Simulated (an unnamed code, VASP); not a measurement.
# HgTe: VASP beside the unnamed code

INCAR

```
ALGO = Normal ; EDIFF = 1E-6
ENCUT = 520 ; GGA = PE
GGA_COMPAT = F ; ISIF = 2
ISMEAR = -1 ; LASPH = T
LCHARG = F ; LORBIT = 11
LORBMOM = T ; LREAL = F
LSORBIT = T ; LWAVE = F
MAGMOM = 0 0 0 0 0 0 ; NBANDS = 30
NELM = 150 ; PREC = Accurate
SIGMA = 0.08
```

The input KPOINTS:

```
k-points
0
Gamma
  12 12 12
```

Contents of POSCAR:

```
HgTe
1.0
    0.0000000000      3.0726841791      3.0726841791
    3.0726841791      0.0000000000      3.0726841791
    3.0726841791      3.0726841791      0.0000000000
Hg Te
1 1
Direct
    0.0000000000      0.0000000000      0.0000000000
    0.5000000000      0.5000000000      0.5000000000
```

Input for the unnamed code:

```yaml
crystal:
  lattice:
    - [0.0, 3.0726841791, 3.0726841791]
    - [3.0726841791, 0.0, 3.0726841791]
    - [3.0726841791, 3.0726841791, 0.0]
  atoms:
    - { symbol: Hg, position: [0.0, 0.0, 0.0] }
    - { symbol: Te, position: [0.5, 0.5, 0.5] }
kpoints:
  mp_grid: { grid: [12, 12, 12] }
  band_path:
    path:
      - [0.0, 0.0, 0.0]
      - [0.5, 0.0, 0.5]
      - [0.625, 0.25, 0.625]
      - [0.375, 0.375, 0.75]
      - [0.0, 0.0, 0.0]
      - [0.5, 0.5, 0.5]
      - [0.5, 0.25, 0.75]
      - [0.5, 0.0, 0.5]
    npoints: 5
scf:
  occupations: { method: fermi_dirac, width: 0.08 }
hamiltonian:
  xc: pbe
  pseudopotentials: { kind: all_electron, lapw: { basis_error: 0.001 } }
output:
  forces: true
  stress: true
  eigenvalues: true
magnetization:
  noncollinear: true
  spin_orbit: true
```

Alike in both runs: task single point; functional PBE; k mesh 12 × 12 × 12; occupations fermi-dirac, width 0.08 eV; non-collinear spin, spin-orbit coupling.

```csv
,VASP,unnamed code
version,VASP 6.6.1,unnamed code
potentials or method,"VASP PAW PBE potentials, release 64 (Hg, Te), cutoff 520 eV",all-electron LAPW
```

|  | VASP | unnamed code | unnamed code less VASP |
| --- | --- | --- | --- |
| pressure (GPa) | 0.0 | -0.2 | -0.24 |

The unnamed code ran all-electron here, and VASP with PAW potentials.
